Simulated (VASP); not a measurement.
# YAlSe3 (P4/mmm) in VASP: a series of runs, part 2 of 2

VASP 6.6.1. The steps go on from the part before.

### 3 Relaxation of cell and atoms, PBE

This run uses another cell than the first one, of 27.71 Å³/atom.

The input, INCAR:

```
SYSTEM = YAlSe3
PREC = Accurate
ENCUT = 500
EDIFF = 1E-7
ISMEAR = 0
SIGMA = 0.1
LREAL = .FALSE.
LASPH = .TRUE.
NELM = 120
ALGO = Normal
ISIF = 3
LWAVE = .FALSE.
LCHARG = .FALSE.
GGA = PE
IBRION = 2
NSW = 90
EDIFFG = -0.04
GGA_COMPAT = .FALSE.
NELMIN = 4
```

The input, KPOINTS:

```
Automatic mesh
0
G
  6 6 2
  0 0 0
```

The input, POSCAR:

```
YAlSe3
1.0
    3.6988948851      0.0000000000      0.0000000000
    0.0000000000      3.6988948851      0.0000000000
    0.0000000000      0.0000000000     10.1273577915
Y Al Se
1 1 3
Direct
    0.5000000000      0.5000000000      0.0000000000
    0.5000000000      0.5000000000      0.5000000000
    0.5000000000      0.5000000000      0.2563852149
    0.5000000000      0.5000000000      0.7436147851
    0.0000000000      0.0000000000      0.5000000000
```

Potentials or basis: VASP PAW PBE potentials, release 64 (Y_sv, Al, Se).

Run with:

```bash
cat potpaw_PBE.64/Y_sv/POTCAR potpaw_PBE.64/Al/POTCAR potpaw_PBE.64/Se/POTCAR > POTCAR
mpirun -np 1 vasp_std > vasp.out
```

OUTCAR:

```text
SYSTEM = YAlSe3
   PREC = Accurate
   ENCUT = 500
   EDIFF = 1E-7
   ISMEAR = 0
   LREAL = .FALSE.
   LASPH = .TRUE.
   NELM = 120
   ISIF = 3
   GGA = PE
   IBRION = 2
   NSW = 90
   EDIFFG = -0.04
   NELMIN = 4

 ion  position               nearest neighbor table
   1  0.500  0.500  0.000-   3 2.60   4 2.60
   2  0.500  0.500  0.500-   3 2.47   4 2.47   5 2.62   5 2.62   5 2.62   5 2.62
   3  0.500  0.500  0.256-   2 2.47   1 2.60
   4  0.500  0.500  0.744-   2 2.47   1 2.60
   5  0.000  0.000  0.500-   2 2.62   2 2.62   2 2.62   2 2.62

  LATTYP: Found a simple tetragonal cell.
 ALAT       =     3.6988948851
 C/A-ratio  =     2.7379414950

  Lattice vectors:

 A1 = (   3.6988948851,   0.0000000000,   0.0000000000)
 A2 = (   0.0000000000,   3.6988948851,   0.0000000000)
 A3 = (   0.0000000000,   0.0000000000,  10.1273577915)

Analysis of symmetry for initial positions (statically):
=====================================================================
 Subroutine PRICEL returns:
 Original cell was already a primitive cell.

 Routine SETGRP: Setting up the symmetry group for a
 simple tetragonal supercell.

[... 155 lines left out ...]
 maximum number of plane-waves:      3576
 NGX is ok and might be reduce to    28

--------------------------------------- Ionic step        1  -------------------------------------------

 number of electron      31.9999998 magnetization

 Free energy of the ion-electron system (eV)
  ---------------------------------------------------
  ext. energy  EPLUGINS =         0.00000000
  ---------------------------------------------------
  free energy    TOTEN  =       -22.12549231 eV

  energy without entropy =      -22.10649449  energy(sigma->0) =      -22.11599340

------------------------ aborting loop because EDIFF is reached ----------------------------------------

  FORCE on cell =-STRESS in cart. coord.  units (eV):
  Direction    XX          YY          ZZ          XY          YZ          ZX
  --------------------------------------------------------------------------------------
  -------------------------------------------------------------------------------------
  Total        0.3753151      0.3753151     -0.7101699      0.0000000      0.0000000      0.0000000
  in kB        4.3397675      4.3397675     -8.2116936      0.0000000      0.0000000      0.0000000
  external PRESSURE =       0.1559471 kB  Pullay stress =       0.0000000 kB
[... 104 lines left out ...]
--------------------------------------- Ionic step        4  -------------------------------------------

 number of electron      31.9999997 magnetization

 Free energy of the ion-electron system (eV)
  ---------------------------------------------------
  ext. energy  EPLUGINS =         0.00000000
  ---------------------------------------------------
  free energy    TOTEN  =       -22.13061656 eV

  energy without entropy =      -22.11417961  energy(sigma->0) =      -22.12239809

 E-fermi :   2.5763     XC(G=0):  -8.8455

 val. band max:        2.5427917057   @ k =   0.5000   0.0000   0.0000
 cond. band min:       2.5901608258   @ k =   0.5000   0.0000   0.0000
 fundamental gap:      0.0473691201
 Fermi energy:         2.5762728823

 k-point     1 :       0.0000    0.0000    0.0000
  band No.  band energies     occupation
      1     -40.3778      2.00000
      2     -20.3610      2.00000
      3     -20.3610      2.00000
      4     -20.3499      2.00000
      5     -11.1834      2.00000
      6      -9.6490      2.00000
[... 481 lines left out ...]
  FREE ENERGIE OF THE ION-ELECTRON SYSTEM (eV)
  ---------------------------------------------------
  free  energy   TOTEN  =       -22.1306165602 eV

  energy  without entropy=      -22.1141796099  energy(sigma->0) =      -22.12239809

 reached required accuracy - stopping structural energy minimisation
```

OSZICAR:

```text
N       E                     dE             d eps       ncg     rms          rms(c)
DAV:   1     0.174234357341E+03    0.17423E+03   -0.13742E+04   800   0.135E+03
DAV:   2    -0.711074954587E+01   -0.18135E+03   -0.17564E+03  1040   0.266E+02
DAV:   3    -0.237702944645E+02   -0.16660E+02   -0.16240E+02  1272   0.675E+01
[... 41 lines left out ...]
DAV:   6    -0.221306031256E+02   -0.50684E-04   -0.49142E-04  1328   0.769E-02    0.254E-02
DAV:   7    -0.221306107386E+02   -0.76129E-05   -0.23863E-05  1044   0.247E-02    0.213E-02
DAV:   8    -0.221306168502E+02   -0.61116E-05   -0.16796E-05  1280   0.206E-02    0.852E-03
DAV:   9    -0.221306165775E+02    0.27269E-06   -0.16854E-06  1244   0.492E-03    0.188E-03
DAV:  10    -0.221306165602E+02    0.17239E-07   -0.53574E-08   548   0.135E-03
   4 F= -.22130617E+02 E0= -.22122398E+02  d E =-.149228E-02
```

Run time: 4.1 min. Hardware: 1 thread of Oxide Virtual Turin-like, shared host; peak memory 0.25 GiB.

What came out:

```yaml
Free_energy: -22.1306 eV
Relaxed_volume: 27.97 Å³/atom
Relaxed_cell: a = 3.727 Å, b = 3.727 Å, c = 10.069 Å, α = 90.00°, β = 90.00°, γ = 90.00°
Space_group_after_relaxing_to_0.1_Å: P4/mmm (No. 123)
Energy_gained_by_relaxing: 1.0 meV/atom
Ionic_steps: 4
Pressure_after_relaxing: 0.0 GPa
Largest_force_after_relaxing: 0.029 eV/Å
Band_gap_on_the_k_mesh: zero (bands 16 and 17 overlap by 0.52 eV)
```

Forces in eV/Å, atoms in the order of the input:
```
Y    0.000  0.000  0.000
Al   0.000  0.000  0.000
Se   0.000  0.000  0.029
Se   0.000  0.000 -0.029
Se   0.000  0.000  0.000
```

Step by step:
```
step  energy change (eV)  largest force (eV/Å)  pressure (GPa)  volume (Å³)
   1              0.0000                0.0542            0.02       138.56
   2             -0.0036                0.0418            0.39       138.61
   3             -0.0036                0.0317            0.36       138.61
   4             -0.0051                0.0289            0.02       139.84
```

Final structure:
```xyz
5
Lattice="3.7266 0.0000 0.0000 0.0000 3.7266 0.0000 0.0000 0.0000 10.0692" Properties=species:S:1:pos:R:3 pbc="T T T"
Y     1.8633    1.8633    0.0000
Al    1.8633    1.8633    5.0346
Se    1.8633    1.8633    2.5798
Se    1.8633    1.8633    7.4894
Se    0.0000    3.7266    5.0346
```

Levels at points of the mesh, in eV from the Fermi level:
| k point | band 12 | band 13 | band 14 | band 15 | band 16 | band 17 | band 18 | band 19 | band 20 |
| --- | --- | --- | --- | --- | --- | --- | --- | --- | --- |
| (0.00, 0.00, 0.00) | -1.74 | -0.49 | -0.49 | -0.37 | 0.33 | 0.35 | 0.35 | 0.77 | 3.71 |
| (0.50, 0.00, 0.00) | -2.34 | -1.32 | -0.82 | -0.16 | -0.03 | 0.01 | 1.69 | 2.52 | 2.55 |
| (0.50, 0.50, 0.00) | -2.52 | -2.32 | -1.56 | -1.56 | -1.02 | -0.19 | 0.44 | 2.08 | 2.08 |
| (0.00, 0.00, 0.50) | -1.87 | -0.56 | -0.12 | -0.12 | -0.09 | -0.09 | 0.33 | 1.56 | 3.80 |
| (0.50, 0.00, 0.50) | -1.32 | -1.27 | -0.54 | -0.31 | -0.05 | 0.24 | 1.66 | 2.19 | 2.52 |
| (0.50, 0.50, 0.50) | -2.23 | -2.23 | -1.96 | -1.96 | -1.04 | -0.16 | 1.66 | 2.62 | 2.62 |

### 4 Relaxation of cell and atoms, PBE

This run uses another cell than the first one, of 28.02 Å³/atom.

The input, INCAR:

```
ALGO = Normal
EDIFF = 1E-7
EDIFFG = -0.01
ENCUT = 500
GGA = PE
GGA_COMPAT = False
IBRION = 2
ISIF = 3
ISMEAR = 0
LASPH = True
LCHARG = False
LREAL = False
LWAVE = False
NELM = 120
NELMIN = 4
NSW = 100
PREC = Accurate
SIGMA = 0.1
```

The input, KPOINTS:

```
k-points
0
Gamma
  10 10 4
```

The input, POSCAR:

```
YAlSe3
1.0
    3.7317021257      0.0000000000      0.0000000000
    0.0000000000      3.7317021257      0.0000000000
    0.0000000000      0.0000000000     10.0618706904
Y Al Se
1 1 3
Direct
    0.5000000000      0.5000000000      0.0000000000
    0.5000000000      0.5000000000      0.5000000000
    0.5000000000      0.5000000000      0.2566703302
    0.5000000000      0.5000000000      0.7433296698
    0.0000000000      0.0000000000      0.5000000000
```

Run with:

```bash
cat potpaw_PBE.64/Y_sv/POTCAR potpaw_PBE.64/Al/POTCAR potpaw_PBE.64/Se/POTCAR > POTCAR
mpirun -np 1 vasp_std > vasp.out
```

Wall time 8.7 min (1 thread of Oxide Virtual Turin-like, shared host); peak memory 0.35 GiB.

The run converged. Its results:

```
Free energy                           : -22.1349 eV
Relaxed volume                        : 27.98 Å³/atom
Relaxed cell                          : a = 3.729 Å, b = 3.729 Å, c = 10.061 Å, α = 90.00°, β = 90.00°, γ = 90.00°
Space group after relaxing (to 0.1 Å) : P4/mmm (No. 123)
Energy gained by relaxing             : 0.0 meV/atom
Ionic steps                           : 4
Pressure after relaxing               : 0.0 GPa
Band gap on the k mesh                : zero (bands 16 and 17 overlap by 0.52 eV)
```

Final structure:
```
Y Al Se
1.0
     3.72885    0.00000    0.00000
     0.00000    3.72885    0.00000
     0.00000    0.00000   10.06131
Y Al Se
1 1 3
Cartesian
  1.8644 1.8644 0.0000
  1.8644 1.8644 5.0307
  1.8644 1.8644 2.5813
  1.8644 1.8644 7.4801
  3.7288 0.0000 5.0307
```

Levels at points of the mesh, in eV from the Fermi level:
```csv
k point,band 12,band 13,band 14,band 15,band 16,band 17,band 18,band 19,band 20
"(0.00, 0.00, 0.00)",-1.72,-0.50,-0.50,-0.39,0.33,0.33,0.35,0.77,3.71
"(0.50, 0.00, 0.00)",-2.35,-1.33,-0.82,-0.17,-0.02,-0.01,1.69,2.53,2.55
"(0.50, 0.50, 0.00)",-2.53,-2.34,-1.56,-1.56,-1.03,-0.18,0.45,2.08,2.08
"(0.00, 0.00, 0.50)",-1.85,-0.57,-0.13,-0.13,-0.10,-0.10,0.35,1.57,3.79
"(0.50, 0.00, 0.50)",-1.33,-1.28,-0.53,-0.33,-0.04,0.22,1.66,2.19,2.53
"(0.50, 0.50, 0.50)",-2.24,-2.24,-1.96,-1.96,-1.05,-0.15,1.68,2.62,2.62
```

### 5 The runs side by side

```tsv
task	cell	k mesh	gap on the mesh (eV)	pressure (GPa)	relaxed volume (Å³/atom)
single point	a = 3.729, b = 3.729, c = 10.058 Å, 5 atoms, atomic positions A	10 × 10 × 4	none	0.0	-
relaxation of cell and atoms	relaxed from a = 3.699, b = 3.699, c = 10.127 Å, 5 atoms, atomic positions B	6 × 6 × 2	none	0.0	27.97
relaxation of cell and atoms	relaxed from a = 3.732, b = 3.732, c = 10.062 Å, 5 atoms, atomic positions C	10 × 10 × 4	none	0.0	27.98
```

Alike in all rows: level PBE; potentials or basis VASP PAW PBE potentials, release 64 (Y_sv, Al, Se); no spin polarisation; cutoff (eV) 500; smearing gaussian 0.1 eV.

Absolute energies hang on the potentials; compare differences alone.

The gap in the log of VASP goes by the Fermi energy; the results here count the filled bands.